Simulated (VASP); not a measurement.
# Mn (P6/mmm) in VASP: further runs

Runs on Mn. Level: r2SCAN. Tasks: single point.

All numbers are computed with VASP 6.6.1; they aren't measurements. Logs are shortened: lines on timing, memory, paths and dates and some standing lists are left out, and cuts for length are marked.

### 1 The cell of the first run

Symmetry: P6/mmm, No. 191, hexagonal system. Conventional cell: a = 4.025 Å, b = 4.025 Å, c = 2.512 Å, α = 90.00°, β = 90.00°, γ = 120.00°. Mn (site symmetry 6/mmm) has 14 Mn at 2.51 to 2.64 Å within 3.3 Å. Within 3.1 Å of Mn (site symmetry -6m2) lie 11 Mn at 2.32 to 2.64 Å.

### 2 Single point, r2SCAN (volume scaled by 1.12)

File POSCAR:

```
Mn
1.0
    4.0245081222      0.0000000000      0.0000000000
   -2.0122540611      3.4853262715      0.0000000000
    0.0000000000      0.0000000000      2.5122199744
Mn
3
Direct
    0.0000000000      0.0000000000      0.0000000000
    0.3333333333      0.6666666667      0.5000000000
    0.6666666667      0.3333333333      0.5000000000
```

File INCAR.step1:

```
PREC = Accurate
ENCUT = 520
ISMEAR = -1
SIGMA = 0.1
LREAL = F
LASPH = T
NELM = 100
NBANDS = 26
GGA = PE
ALGO = Normal
EDIFF = 1E-4
LWAVE = T
LCHARG = F
```

File INCAR.step2:

```
PREC = Accurate
ENCUT = 520
EDIFF = 1E-6
ISMEAR = -1
SIGMA = 0.1
LREAL = F
LASPH = T
NELM = 100
ALGO = Normal
ISIF = 2
LWAVE = F
LCHARG = F
METAGGA = R2SCAN
LMIXTAU = T
NBANDS = 26
ISTART = 1
```

File KPOINTS:

```
Automatic mesh
0
Gamma
  11 11 15
```

Potentials or basis: VASP PAW PBE potentials, release 64 (Mn_pv).

On the command line:

```bash
$ cat potpaw_PBE.64/Mn_pv/POTCAR > POTCAR
$ cp INCAR.step1 INCAR
$ mpirun -np 1 vasp_std > vasp.out
$ cp INCAR.step2 INCAR
$ mpirun -np 1 vasp_std > vasp.out
```

OUTCAR:

```text
PREC = Accurate
   ENCUT = 520
   EDIFF = 1E-6
   ISMEAR = -1
   LREAL = F
   LASPH = T
   NELM = 100
   ISIF = 2
   METAGGA = R2SCAN
   ISTART = 1

 ion  position               nearest neighbor table
   1  0.000  0.000  0.000-   2 2.64   3 2.64   2 2.64   3 2.64   2 2.64   2 2.64   3 2.64   3 2.64
                             3 2.64   3 2.64   2 2.64   2 2.64
   2  0.333  0.667  0.500-   3 2.32   3 2.32   3 2.32   1 2.64   1 2.64   1 2.64   1 2.64   1 2.64
                             1 2.64
   3  0.667  0.333  0.500-   2 2.32   2 2.32   2 2.32   1 2.64   1 2.64   1 2.64   1 2.64   1 2.64
                             1 2.64

  LATTYP: Found a hexagonal cell.
 ALAT       =     4.0245081222
 C/A-ratio  =     0.6242303154

  Lattice vectors:

 A1 = (   4.0245081222,   0.0000000000,   0.0000000000)
 A2 = (  -2.0122540611,   3.4853262715,   0.0000000000)
 A3 = (   0.0000000000,   0.0000000000,   2.5122199744)

Analysis of symmetry for initial positions (statically):
=====================================================================
 Subroutine PRICEL returns:
 Original cell was already a primitive cell.

 Routine SETGRP: Setting up the symmetry group for a
 hexagonal supercell.

 Subroutine GETGRP returns: Found 24 space group operations
 (whereof 24 operations were pure point group operations)
 out of a pool of 24 trial point group operations.

The static configuration has the point symmetry D_6h.

Analysis of symmetry for dynamics (positions and initial velocities):
=====================================================================
 Subroutine PRICEL returns:
 Original cell was already a primitive cell.

 Routine SETGRP: Setting up the symmetry group for a
 hexagonal supercell.

 Subroutine GETGRP returns: Found 24 space group operations
 (whereof 24 operations were pure point group operations)
 out of a pool of 24 trial point group operations.

The dynamic configuration has the point symmetry D_6h.

 Subroutine INISYM returns: Found 24 space group operations
 (whereof 24 operations are pure point group operations),
 and found     1 'primitive' translations

----------------------------------------------------------------------------------------

                                     Primitive cell

  volume of cell :      35.2382

  direct lattice vectors                    reciprocal lattice vectors
     4.024508122  0.000000000  0.000000000     0.248477570  0.143458592  0.000000000
    -2.012254061  3.485326271  0.000000000     0.000000000  0.286917184  0.000000000
     0.000000000  0.000000000  2.512219974     0.000000000  0.000000000  0.398054315

  length of vectors
     4.024508122  4.024508122  2.512219974     0.286917184  0.286917184  0.398054315

  position of ions in fractional coordinates (direct lattice)
     0.000000000  0.000000000  0.000000000
     0.333333333  0.666666667  0.500000000
     0.666666667  0.333333333  0.500000000

  ion indices of the primitive-cell ions
   primitive index   ion index
                 1           1
                 2           2
                 3           3

----------------------------------------------------------------------------------------

 KPOINTS: Automatic mesh

Automatic generation of k-mesh.
 Grid dimensions read from file:
 generate k-points for:   11   11   15

 Generating k-lattice:

  Cartesian coordinates                     Fractional coordinates (reciprocal lattice)
     0.022588870  0.013041690  0.000000000     0.090909091  0.000000000  0.000000000
     0.000000000  0.026083380  0.000000000     0.000000000  0.090909091  0.000000000
     0.000000000  0.000000000  0.026536954     0.000000000  0.000000000  0.066666667

  Length of vectors
     0.026083380  0.026083380  0.026536954

  Shift w.r.t. Gamma in fractional coordinates (k-lattice)
     0.000000000  0.000000000  0.000000000

 Subroutine IBZKPT returns following result:
 ===========================================

 Found    128 irreducible k-points:

 Following reciprocal coordinates:
            Coordinates               Weight
  0.000000  0.000000  0.000000      1.000000
  0.090909 -0.000000  0.000000      6.000000
  0.181818 -0.000000  0.000000      6.000000
  0.272727 -0.000000  0.000000      6.000000
  0.363636 -0.000000  0.000000      6.000000
  0.454545 -0.000000  0.000000      6.000000
[... 16 lines left out ...]
  0.090909  0.090909  0.066667     12.000000
  0.181818  0.090909  0.066667     24.000000
 [... further k-points ...]
   k-points           NKPTS =    128   k-points in BZ     NKDIM =    128   number of bands    NBANDS=     26
   number of dos      NEDOS =    301   number of ions     NIONS =      3
   total plane-waves  NPLWV =  18000
   dimension x,y,z NGX =    30 NGY =   30 NGZ =   20
   dimension x,y,z NGXF=    60 NGYF=   60 NGZF=   40
   ions per type =               3
   NGX,Y,Z   is equivalent  to a cutoff of  12.39, 12.39, 13.23 a.u.
   NGXF,Y,Z  is equivalent  to a cutoff of  24.79, 24.79, 26.47 a.u.
 SYSTEM =  unknown system
   PREC   = accura    normal or accurate (medium, high low for compatibility)
   ISTART =      1    job   : 0-new  1-cont  2-samecut
   ICHARG =      0    charge: 1-file 2-atom 10-const
   ISPIN  =      1    spin polarized calculation?
   LNONCOLLINEAR =      F non collinear calculations
   LSORBIT =      F    spin-orbit coupling
   LASPH  =      T    aspherical Exc in radial PAW
   ENCUT  =  520.0 eV  38.22 Ry    6.18 a.u.   7.48  7.48  4.67*2*pi/ulx,y,z
   NELM   =    100;   NELMIN=  2; NELMDL=  0     # of ELM steps
   EDIFF  = 0.1E-05   stopping-criterion for ELM
   LREAL  =      F    real-space projection
   EDIFFG = 0.1E-04   stopping-criterion for IOM
   NSW    =      0    number of steps for IOM
   IBRION =     -1    ionic relax: 0-MD 1-quasi-New 2-CG
   NFREE  =      0    steps in history (QN), initial steepest desc. (CG)
   ISIF   =      2    stress and relaxation
   ISYM   =      2    0-nonsym 1-usesym 2-fastsym
   POTIM  = 0.5000    time-step for ionic-motion
   TEBEG  =    0.0;   TEEND  =   0.0 temperature during run
   PSTRESS=    0.0 pullay stress
   NELECT =      39.0000    total number of electrons
   NUPDOWN=      -1.0000    fix difference up-down
   EMIN   =  10.00;   EMAX   =-10.00  energy-range for DOS
   EFERMI =   0.00;   METHOD = LEGACY
   ISMEAR =    -1;   SIGMA  =   0.10  broadening in eV -4-tet -1-fermi 0-gaus
   EFERMI_NEDOS =   21; number of points for ismear=-14 and -15
   IALGO  =     38    algorithm
   IMIX   =      4    mixing-type and parameters
     AMIX     =   0.40;   BMIX     =  1.00
     AMIX_MAG =   1.60;   BMIX_MAG =  1.00
  volume/ion in A,a.u.               =      11.75        79.27
  Fermi-wavevector in a.u.,A,eV,Ry     =   1.693395  3.200053 39.015907  2.867588
  Thomas-Fermi vector in A             =   2.774809
   LORBIT       =      0    0 simple, 1 ext, 2 COOP (PROOUT), +10 PAW based schemes
   METAGGA = R2SCAN    functional components
   LHFCALC =     F    Hartree Fock is set to
   AEXX    =    0.0000 exact exchange contribution
   IVDW    =     0    specifies the selected vdW correction
   LEPSILON=     F    determine dielectric tensor
   LRPA    =     F    only Hartree local field effects (RPA)
 non-spin polarized calculation
  energy-cutoff  :      520.00
  volume of cell :       35.24
 maximum number of plane-waves:       963
 NGX is ok and might be reduce to    30
   NGX = 15   NGY = 15   NGZ =  9

 number of electron      39.0000033 magnetization

 Free energy of the ion-electron system (eV)
  ---------------------------------------------------
  ext. energy  EPLUGINS =         0.00000000
  ---------------------------------------------------
  free energy    TOTEN  =       -42.42398252 eV

  energy without entropy =      -42.29245771  energy(sigma->0) =      -42.35822011

 E-fermi :   9.1273     XC(G=0): -14.7810

 val. band max:        9.1266171228   @ k =   0.1818   0.0909   0.0667
 cond. band min:       9.1299122553   @ k =   0.4545   0.0909   0.0667
 fundamental gap:      0.0032951325
 Fermi energy:         9.1272628174

 k-point     1 :       0.0000    0.0000    0.0000
  band No.  band energies     occupation
      1     -40.8389      2.00000
      2     -40.8387      2.00000
      3     -40.5538      2.00000
      4     -40.5537      2.00000
      5     -40.4860      2.00000
      6     -40.3518      2.00000
[... 18 lines left out ...]
     25      10.9385      0.00000
     26      17.3042      0.00000

 k-point     2 :       0.0909   -0.0000    0.0000
  band No.  band energies     occupation
      1     -40.8506      2.00000
      2     -40.8397      2.00000
      3     -40.5388      2.00000
      4     -40.5361      2.00000
      5     -40.4826      2.00000
      6     -40.3537      2.00000
[... 18 lines left out ...]
     25      10.9250      0.00000
     26      15.6846      0.00000

 k-point     3 :       0.1818   -0.0000    0.0000
  band No.  band energies     occupation
      1     -40.8781      2.00000
      2     -40.8351      2.00000
      3     -40.5020      2.00000
      4     -40.4925      2.00000
      5     -40.4731      2.00000
      6     -40.3592      2.00000
[... 18 lines left out ...]
     25      10.8838      0.00000
     26      14.0718      0.00000

 k-point     4 :       0.2727   -0.0000    0.0000
  band No.  band energies     occupation
      1     -40.9083      2.00000
      2     -40.8142      2.00000
      3     -40.4585      2.00000
      4     -40.4567      2.00000
      5     -40.4417      2.00000
      6     -40.3726      2.00000
[... 18 lines left out ...]
     25      10.8131      0.00000
     26      12.6944      0.00000
[... 496 lines left out ...]
      1     -40.9408      2.00000
      2     -40.7293      2.00000
      3     -40.5312      2.00000
      4     -40.4430      2.00000
      5     -40.4067      2.00000
      6     -40.3803      2.00000
[... 18 lines left out ...]
     25      10.8653      0.00000
     26      10.9883      0.00000

 k-point    23 :       0.0909    0.0909    0.0667
  band No.  band energies     occupation
      1     -40.8653      2.00000
      2     -40.8368      2.00000
      3     -40.5113      2.00000
      4     -40.5081      2.00000
      5     -40.4843      2.00000
      6     -40.3722      2.00000
[... 18 lines left out ...]
     25      10.8639      0.00000
     26      14.7824      0.00000

 k-point    24 :       0.1818    0.0909    0.0667
  band No.  band energies     occupation
      1     -40.8897      2.00000
      2     -40.8265      2.00000
      3     -40.4887      2.00000
      4     -40.4671      2.00000
      5     -40.4517      2.00000
      6     -40.3795      2.00000
[... 18 lines left out ...]
     25      10.8140      0.00000
     26      13.3609      0.00000

 [... further k-points ...]
[... 5 lines left out ...]
  --------------------------------------------------------------------------------------
  -------------------------------------------------------------------------------------
  Total       -5.8668765     -5.8668765     -5.5242407      0.0000000      0.0000000      0.0000000
  in kB     -266.7494993   -266.7494993   -251.1708669      0.0000000      0.0000000      0.0000000
  external PRESSURE =    -261.5566219 kB  Pullay stress =       0.0000000 kB

 VOLUME and BASIS-vectors are now :
 -----------------------------------------------------------------------------
  energy-cutoff  :      520.00
  volume of cell :       35.24
      direct lattice vectors                 reciprocal lattice vectors
     4.024508122  0.000000000  0.000000000     0.248477570  0.143458592  0.000000000
    -2.012254061  3.485326271  0.000000000     0.000000000  0.286917184  0.000000000
     0.000000000  0.000000000  2.512219974     0.000000000  0.000000000  0.398054315

 POSITION                                       TOTAL-FORCE (eV/Angst)
 -----------------------------------------------------------------------------------
      0.00000      0.00000      0.00000        -0.000000      0.000000      0.000000
     -0.00000      2.32355      1.25611        -0.000000     -0.000000      0.000000
      2.01225      1.16178      1.25611         0.000000      0.000000      0.000000
 -----------------------------------------------------------------------------------
    total drift:                               -0.000000      0.000000      0.000000

  FREE ENERGIE OF THE ION-ELECTRON SYSTEM (eV)
  ---------------------------------------------------
  free  energy   TOTEN  =       -42.4239825224 eV

  energy  without entropy=      -42.2924577062  energy(sigma->0) =      -42.35822011
```

It took 3.2 min on 1 thread of Intel Xeon Platinum 8481C at 2.70GHz (Sapphire Rapids), shared host; peak memory 0.21 GiB.

Results:

```yaml
Free_energy: -42.4240 eV
Pressure: -26.2 GPa
```

Levels at points of the mesh, in eV from the Fermi level:
| k point | band 15 | band 16 | band 17 | band 18 | band 19 | band 20 | band 21 | band 22 | band 23 | band 24 |
| --- | --- | --- | --- | --- | --- | --- | --- | --- | --- | --- |
| (0.00, 0.00, 0.00) | -2.13 | -1.71 | -1.10 | -0.50 | -0.50 | 0.03 | 0.03 | 0.08 | 0.08 | 1.81 |

Caveat: the cell differs from its parent crystal (volume scaled by 1.12); the PAW data sets were made with another functional, which shifts forces and pressure a little; the run has no spin polarisation. Spin polarisation is off, so any magnetic state and its effect on volume and gap are missing.

### 3 Single point, r2SCAN

This run uses another cell than the first one, of 10.49 Å³/atom, 0.893 times its volume.

File POSCAR:

```
Mn
1.0
    3.8753131378      0.0000000000      0.0000000000
   -1.9376565689      3.3561196250      0.0000000000
    0.0000000000      0.0000000000      2.4190879423
Mn
3
Direct
    0.0000000000      0.0000000000      0.0000000000
    0.3333333333      0.6666666667      0.5000000000
    0.6666666667      0.3333333333      0.5000000000
```

File INCAR.step1:

```
  ALGO = Normal
  EDIFF = 1E-4
  ENCUT = 520
  GGA = PE
  ISMEAR = -1
  LASPH = T
  LCHARG = F
  LREAL = F
  LWAVE = T
  NBANDS = 26
  NELM = 80
  PREC = Accurate
  SIGMA = 0.1
```

File INCAR.step2:

```
  ALGO = Normal
  EDIFF = 1E-7
  ENCUT = 520
  ISIF = 2
  ISMEAR = -1
  ISTART = 1
  LASPH = T
  LCHARG = F
  LMIXTAU = T
  LREAL = F
  LWAVE = F
  METAGGA = R2SCAN
  NBANDS = 26
  NELM = 80
  PREC = Accurate
  SIGMA = 0.1
```

File KPOINTS:

```
k-points
0
Gamma
  12 12 17
```

Potentials or basis: VASP PAW PBE potentials, release 64 (Mn_pv).

On the command line:

```bash
$ cat potpaw_PBE.64/Mn_pv/POTCAR > POTCAR
$ cp INCAR.step1 INCAR
$ mpirun -np 1 vasp_std > vasp.out
$ cp INCAR.step2 INCAR
$ mpirun -np 1 vasp_std > vasp.out
```

Wall time 4.1 min (1 thread of Intel Xeon Platinum 8481C at 2.70GHz (Sapphire Rapids), shared host); peak memory 0.23 GiB.

Results (log left out):

* Free energy: -42.7593 eV
* Pressure: 0.4 GPa

Stress tensor (GPa, compression positive):
```
0.32 0.00 0.00
0.00 0.32 0.00
0.00 0.00 0.53
```

Levels at points of the mesh, in eV from the Fermi level:
| k point | band 18 | band 19 | band 20 | band 21 | band 22 | band 23 |
| --- | --- | --- | --- | --- | --- | --- |
| (0.00, 0.00, 0.00) | -0.59 | -0.59 | 0.01 | 0.01 | 0.08 | 0.08 |
| (0.50, 0.00, 0.00) | -0.91 | 0.18 | 0.23 | 1.13 | 1.27 | 1.57 |

Caveat: the PAW data sets were made with another functional, which shifts forces and pressure a little; the run has no spin polarisation. Spin polarisation is off, so any magnetic state and its effect on volume and gap are missing.
